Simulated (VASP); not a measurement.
# Ga16As15 (a cell with a defect) in VASP: notebook

Runs on Ga16As15 (a cell with a defect). Level: PBE. Tasks: single point.

All numbers are computed with VASP 6.6.1; they aren't measurements. Logs are shortened: lines on timing, memory, paths and dates and some standing lists are left out, and cuts for length are marked.

**1. The cell of the first run**

The cell holds a defect, 31 atoms: a = 9.812 Å, b = 9.812 Å, c = 9.812 Å, α = 109.47°, β = 109.47°, γ = 109.47°.

**2. Single point, PBE**

Contents of INCAR:

```
SYSTEM = Ga16As15
PREC = Accurate ; ENCUT = 400
EDIFF = 1E-6 ; ISMEAR = -1
SIGMA = 0.01 ; LREAL = Auto
LASPH = .True. ; NELM = 120
ALGO = Normal ; ISIF = 2
LWAVE = .False. ; LCHARG = .False.
GGA = PE ; NBANDS = 162
NELECT = 280.0 ; GGA_COMPAT = .False.
```

Contents of KPOINTS:

```
Automatic mesh
0
Gamma
  1 1 1
  0.25 0.25 0.25
```

Contents of POSCAR:

```
Ga16As15
1.0
   -5.6649742000      5.6649742000     -5.6649742000
    5.6649742000      5.6649742000      5.6649742000
    5.6649742000     -5.6649742000     -5.6649742000
Ga As
16 15
Direct
    0.0648258816      0.0712773233      0.0695727685
    0.0006847394      0.2476095175      0.7467973341
   -0.0000333888      0.4985156049      0.4978594255
   -0.0043908943      0.7477347273      0.2448682249
    0.2435325253     -0.0009550077      0.7451367228
    0.2416349059      0.2405241246      0.4845793874
    0.2428952361      0.4960217631      0.2427072560
    0.2432916432      0.7478476125     -0.0052876208
    0.4943245431     -0.0039523335      0.4953633336
    0.4986217768      0.2423494223      0.2438354381
    0.4973203837      0.4983272887     -0.0022704052
    0.5056140202      0.7532436683      0.7519079802
    0.7443769074     -0.0007115618      0.2444716861
    0.7465389780      0.2459939389      0.0005602876
    0.7514757365      0.5095136930      0.7524091759
    0.7524847614      0.7547146762      0.5059578189
    0.0033598594     -0.0012451974      0.7677794483
   -0.0040014053      0.2440473945      0.4925855508
   -0.0038567379      0.4946713220      0.2460181284
    0.0016656778      0.7629958855      0.0011710106
    0.2453931672     -0.0054155863      0.4932157972
    0.2471982740      0.4951501226     -0.0040842588
    0.2507111508      0.7481670805      0.7482992706
    0.4923834990     -0.0071268663      0.2457097835
    0.4929795058      0.2451281776     -0.0054013416
    0.4926109819      0.4904448267      0.7394118906
    0.4961272231      0.7387554043      0.4955937809
    0.7649855365     -0.0015584389      0.0029120770
    0.7476526093      0.2417362322      0.7475740810
    0.7447817280      0.4938644394      0.4953459725
    0.7483889746      0.7482676730      0.2485406453
```

Potentials or basis: VASP PAW PBE potentials, release 64 (Ga_d, As).

Launch:

```sh
$ cat potpaw_PBE.64/Ga_d/POTCAR potpaw_PBE.64/As/POTCAR > POTCAR
$ mpirun -np 1 vasp_std > vasp.out
```

OUTCAR:

```text
SYSTEM = Ga16As15
   PREC = Accurate
   ENCUT = 400
   EDIFF = 1E-6
   ISMEAR = -1
   LREAL = Auto
   LASPH = .True.
   NELM = 120
   ISIF = 2
   GGA = PE
   NELECT = 280.0

 ion  position               nearest neighbor table
   1  0.065  0.071  0.070-  28 2.57  17 2.60  20 2.67
   2  0.001  0.248  0.747-  22 2.43  29 2.47  18 2.47  17 2.53
   3  1.000  0.499  0.498-  19 2.45  23 2.46  18 2.47  30 2.48
   4  0.996  0.748  0.245-  21 2.44  31 2.44  20 2.46  19 2.49
   5  0.244  0.999  0.745-  25 2.44  17 2.44  21 2.46  23 2.50
   6  0.242  0.241  0.485-  18 2.45  21 2.45  26 2.47
   7  0.243  0.496  0.243-  19 2.43  22 2.43  27 2.45
   8  0.243  0.748  0.995-  24 2.44  23 2.44  20 2.44  22 2.50
   9  0.494  0.996  0.495-  21 2.43  24 2.43  29 2.46  27 2.53
  10  0.499  0.242  0.244-  24 2.43  25 2.44  30 2.45
  11  0.497  0.498  0.998-  22 2.44  31 2.46  25 2.46  26 2.49
  12  0.506  0.753  0.752-  27 2.44  23 2.47  28 2.47  26 2.50
  13  0.744  0.999  0.244-  18 2.44  28 2.44  24 2.46  31 2.49
  14  0.747  0.246  0.001-  19 2.43  25 2.47  29 2.47  28 2.50
  15  0.751  0.510  0.752-  26 2.44  30 2.45  20 2.46  29 2.60
  16  0.752  0.755  0.506-  27 2.43  17 2.48  31 2.49  30 2.50
[... 13 lines left out ...]
  30  0.745  0.494  0.495-  10 2.45  15 2.45   3 2.48  16 2.50
  31  0.748  0.748  0.249-   4 2.44  11 2.46  13 2.49  16 2.49

  LATTYP: Found a body centered cubic cell.
 ALAT       =    11.3299484000

  Lattice vectors:

 A1 = (  -5.6649742000,   5.6649742000,  -5.6649742000)
 A2 = (   5.6649742000,   5.6649742000,   5.6649742000)
 A3 = (   5.6649742000,  -5.6649742000,  -5.6649742000)

Analysis of symmetry for initial positions (statically):
=====================================================================
 Subroutine PRICEL returns:
 Original cell was already a primitive cell.

 Routine SETGRP: Setting up the symmetry group for a
 body centered cubic supercell.

 Subroutine GETGRP returns: Found  1 space group operations
 (whereof  1 operations were pure point group operations)
 out of a pool of 48 trial point group operations.

The static configuration has the point symmetry C_1 .

Analysis of symmetry for dynamics (positions and initial velocities):
=====================================================================
 Subroutine PRICEL returns:
 Original cell was already a primitive cell.

 Routine SETGRP: Setting up the symmetry group for a
 body centered cubic supercell.

 Subroutine GETGRP returns: Found  1 space group operations
 (whereof  1 operations were pure point group operations)
 out of a pool of 48 trial point group operations.

The dynamic configuration has the point symmetry C_1 .

 Subroutine INISYM returns: Found  1 space group operations
 (whereof  1 operations are pure point group operations),
 and found     1 'primitive' translations

----------------------------------------------------------------------------------------

                                     Primitive cell

  volume of cell :     727.1999

  direct lattice vectors                    reciprocal lattice vectors
    -5.664974200  5.664974200 -5.664974200     0.000000000  0.088261655 -0.088261655
     5.664974200  5.664974200  5.664974200     0.088261655  0.088261655  0.000000000
     5.664974200 -5.664974200 -5.664974200     0.088261655  0.000000000 -0.088261655

  length of vectors
     9.812023138  9.812023138  9.812023138     0.124820830  0.124820830  0.124820830

  position of ions in fractional coordinates (direct lattice)
     0.064825882  0.071277323  0.069572769
     0.000684739  0.247609518  0.746797334
     0.999966611  0.498515605  0.497859426
     0.995609106  0.747734727  0.244868225
     0.243532525  0.999044992  0.745136723
     0.241634906  0.240524125  0.484579387
[... 23 lines left out ...]
     0.744781728  0.493864439  0.495345972
     0.748388975  0.748267673  0.248540645

  ion indices of the primitive-cell ions
   primitive index   ion index
                 1           1
                 2           2
                 3           3
                 4           4
                 5           5
                 6           6
[... 23 lines left out ...]
                30          30
                31          31

----------------------------------------------------------------------------------------

 KPOINTS: Automatic mesh

Automatic generation of k-mesh.
 Grid dimensions read from file:
 generate k-points for:    1    1    1

 Generating k-lattice:

  Cartesian coordinates                     Fractional coordinates (reciprocal lattice)
     0.000000000  0.088261655 -0.088261655     1.000000000  0.000000000  0.000000000
     0.088261655  0.088261655  0.000000000     0.000000000  1.000000000  0.000000000
     0.088261655  0.000000000 -0.088261655     0.000000000  0.000000000  1.000000000

  Length of vectors
     0.124820830  0.124820830  0.124820830

  Shift w.r.t. Gamma in fractional coordinates (k-lattice)
     0.250000000  0.250000000  0.250000000

 Subroutine IBZKPT returns following result:
 ===========================================

 Found      1 irreducible k-points:

 Following reciprocal coordinates:
            Coordinates               Weight
  0.250000  0.250000  0.250000      2.000000
   k-points           NKPTS =      1   k-points in BZ     NKDIM =      1   number of bands    NBANDS=    162
   number of dos      NEDOS =    301   number of ions     NIONS =     31
   total plane-waves  NPLWV = 262144
   dimension x,y,z NGX =    64 NGY =   64 NGZ =   64
   dimension x,y,z NGXF=   128 NGYF=  128 NGZF=  128
   ions per type =              16  15
   NGX,Y,Z   is equivalent  to a cutoff of  10.84, 10.84, 10.84 a.u.
   NGXF,Y,Z  is equivalent  to a cutoff of  21.69, 21.69, 21.69 a.u.
 SYSTEM =  Ga16As15
   PREC   = accura    normal or accurate (medium, high low for compatibility)
   ISTART =      0    job   : 0-new  1-cont  2-samecut
   ICHARG =      2    charge: 1-file 2-atom 10-const
   ISPIN  =      1    spin polarized calculation?
   LNONCOLLINEAR =      F non collinear calculations
   LSORBIT =      F    spin-orbit coupling
   LASPH  =      T    aspherical Exc in radial PAW
   ENCUT  =  400.0 eV  29.40 Ry    5.42 a.u.  16.00 16.00 16.00*2*pi/ulx,y,z
   NELM   =    120;   NELMIN=  2; NELMDL= -5     # of ELM steps
   EDIFF  = 0.1E-05   stopping-criterion for ELM
   LREAL  =      T    real-space projection
   EDIFFG = 0.1E-04   stopping-criterion for IOM
   NSW    =      0    number of steps for IOM
   IBRION =     -1    ionic relax: 0-MD 1-quasi-New 2-CG
   NFREE  =      0    steps in history (QN), initial steepest desc. (CG)
   ISIF   =      2    stress and relaxation
   ISYM   =      2    0-nonsym 1-usesym 2-fastsym
   POTIM  = 0.5000    time-step for ionic-motion
   TEBEG  =    0.0;   TEEND  =   0.0 temperature during run
   PSTRESS=    0.0 pullay stress
   NELECT =     280.0000    total number of electrons
   NUPDOWN=      -1.0000    fix difference up-down
   EMIN   =  10.00;   EMAX   =-10.00  energy-range for DOS
   EFERMI =   0.00;   METHOD = LEGACY
   ISMEAR =    -1;   SIGMA  =   0.01  broadening in eV -4-tet -1-fermi 0-gaus
   EFERMI_NEDOS =   21; number of points for ismear=-14 and -15
   IALGO  =     38    algorithm
   IMIX   =      4    mixing-type and parameters
     AMIX     =   0.40;   BMIX     =  1.00
     AMIX_MAG =   1.60;   BMIX_MAG =  1.00
  volume/ion in A,a.u.               =      23.46       158.30
  Fermi-wavevector in a.u.,A,eV,Ry     =   1.190994  2.250652 19.299411  1.418467
  Thomas-Fermi vector in A             =   2.327066
   LORBIT       =      0    0 simple, 1 ext, 2 COOP (PROOUT), +10 PAW based schemes
   GGA     = PE    functional components
   LHFCALC =     F    Hartree Fock is set to
   AEXX    =    0.0000 exact exchange contribution
   IVDW    =     0    specifies the selected vdW correction
   LEPSILON=     F    determine dielectric tensor
   LRPA    =     F    only Hartree local field effects (RPA)
 non-spin polarized calculation
  energy-cutoff  :      400.00
  volume of cell :      727.20
 maximum number of plane-waves:     13172
 NGX is ok and might be reduce to    64
   NGX = 31   NGY = 31   NGZ = 31

 number of electron     280.0000014 magnetization

 Free energy of the ion-electron system (eV)
  ---------------------------------------------------
  ext. energy  EPLUGINS =         0.00000000
  ---------------------------------------------------
  free energy    TOTEN  =      -133.21609403 eV

  energy without entropy =     -133.20853337  energy(sigma->0) =     -133.21231370

 E-fermi :   3.0964     XC(G=0):  -9.3465

 val. band max:        3.0659930767   @ k =   0.2500   0.2500   0.2500
 cond. band min:       3.1266114737   @ k =   0.2500   0.2500   0.2500
 fundamental gap:      0.0606183970
 Fermi energy:         3.0963634337

 k-point     1 :       0.2500    0.2500    0.2500
  band No.  band energies     occupation
      1     -11.4098      2.00000
      2     -11.4059      2.00000
      3     -11.4037      2.00000
      4     -11.3806      2.00000
      5     -11.3788      2.00000
      6     -11.3744      2.00000
[... 144 lines left out ...]
    151       5.8612      0.00000
    152       5.9052      0.00000
 [bands above 152 left out]

------------------------ aborting loop because EDIFF is reached ----------------------------------------

  FORCE on cell =-STRESS in cart. coord.  units (eV):
  Direction    XX          YY          ZZ          XY          YZ          ZX
  --------------------------------------------------------------------------------------
  -------------------------------------------------------------------------------------
  Total      -16.1517554    -16.2208988    -21.8089265     -2.2055669     -3.9748920     -2.4252470
  in kB      -35.5857819    -35.7381196    -48.0497432     -4.8593369     -8.7575397     -5.3433393
  external PRESSURE =     -39.7912149 kB  Pullay stress =       0.0000000 kB

 VOLUME and BASIS-vectors are now :
 -----------------------------------------------------------------------------
  energy-cutoff  :      400.00
  volume of cell :      727.20
      direct lattice vectors                 reciprocal lattice vectors
    -5.664974200  5.664974200 -5.664974200     0.000000000  0.088261655 -0.088261655
     5.664974200  5.664974200  5.664974200     0.088261655  0.088261655  0.000000000
     5.664974200 -5.664974200 -5.664974200     0.088261655  0.000000000 -0.088261655

 POSITION                                       TOTAL-FORCE (eV/Angst)
 -----------------------------------------------------------------------------------
      0.43068      0.37689     -0.35758         0.005245      0.012778     -0.008204
      5.62941     -2.82401     -2.83177        -0.005840     -0.000982      0.000355
     -0.02035      5.66850     -5.66107        -0.003924      0.002501      0.002338
     -0.01703      8.48883     -2.79137        -0.009130      0.001937      0.004585
      8.50114      2.81799      0.05878         0.001662     -0.000006      0.006342
      2.73884     -0.01371     -2.75142        -0.001027      0.007214      0.006739
[... 23 lines left out ...]
      1.38468      4.21078     -4.22756        -0.000604     -0.004156      0.004625
      1.40729      7.07054     -1.40866         0.005719     -0.005979     -0.005553
 -----------------------------------------------------------------------------------
    total drift:                               -0.045641     -0.034502      0.028885

  FREE ENERGIE OF THE ION-ELECTRON SYSTEM (eV)
  ---------------------------------------------------
  free  energy   TOTEN  =      -133.2160940287 eV

  energy  without entropy=     -133.2085333742  energy(sigma->0) =     -133.21231370
```

Run time: 4.3 min. Hardware: 1 thread of Intel Xeon (Emerald Rapids), shared host; peak memory 0.56 GiB.

Results:

```yaml
Free_energy: -133.2161 eV
Largest_force: 0.024 eV/Å
```

Forces in eV/Å, atoms in the order of the input:
```
Ga   0.005  0.013 -0.008
Ga  -0.006 -0.001  0.000
Ga  -0.004  0.003  0.002
Ga  -0.009  0.002  0.005
Ga   0.002  0.000  0.006
Ga  -0.001  0.007  0.007
Ga  -0.016 -0.015 -0.010
Ga  -0.002  0.002 -0.003
Ga  -0.001 -0.001  0.001
Ga   0.007 -0.005  0.005
Ga  -0.002  0.003  0.004
Ga   0.000  0.004  0.001
Ga  -0.002  0.001  0.003
Ga   0.003 -0.003  0.003
Ga  -0.005 -0.001  0.005
Ga  -0.006  0.000  0.004
As   0.009  0.008 -0.014
As  -0.007  0.000  0.005
As   0.006  0.000  0.006
As   0.016  0.003 -0.010
As  -0.002 -0.004  0.002
As   0.000  0.004  0.006
As   0.003  0.001  0.000
As   0.000 -0.010  0.003
As  -0.006 -0.006  0.000
As   0.005  0.007 -0.011
As   0.006  0.005  0.000
As   0.005 -0.007 -0.006
As  -0.001 -0.001 -0.006
As  -0.001 -0.004  0.005
As   0.006 -0.006 -0.006
```

Levels at points of the mesh, in eV from the Fermi level:
| k point | band 137 | band 138 | band 139 | band 140 | band 141 | band 142 | band 143 | band 144 |
| --- | --- | --- | --- | --- | --- | --- | --- | --- |
| (0.25, 0.25, 0.25) | -0.14 | -0.13 | -0.08 | -0.03 | 0.03 | 1.42 | 1.55 | 1.62 |

Caveat: the k points lie up to 0.78 Å⁻¹ apart; the cell carries a net charge on a neutralising background, which shifts energy and pressure; the cell is charged against a uniform background, so pressure and absolute levels hang on convention.

(Continued in part 2 of 2.)
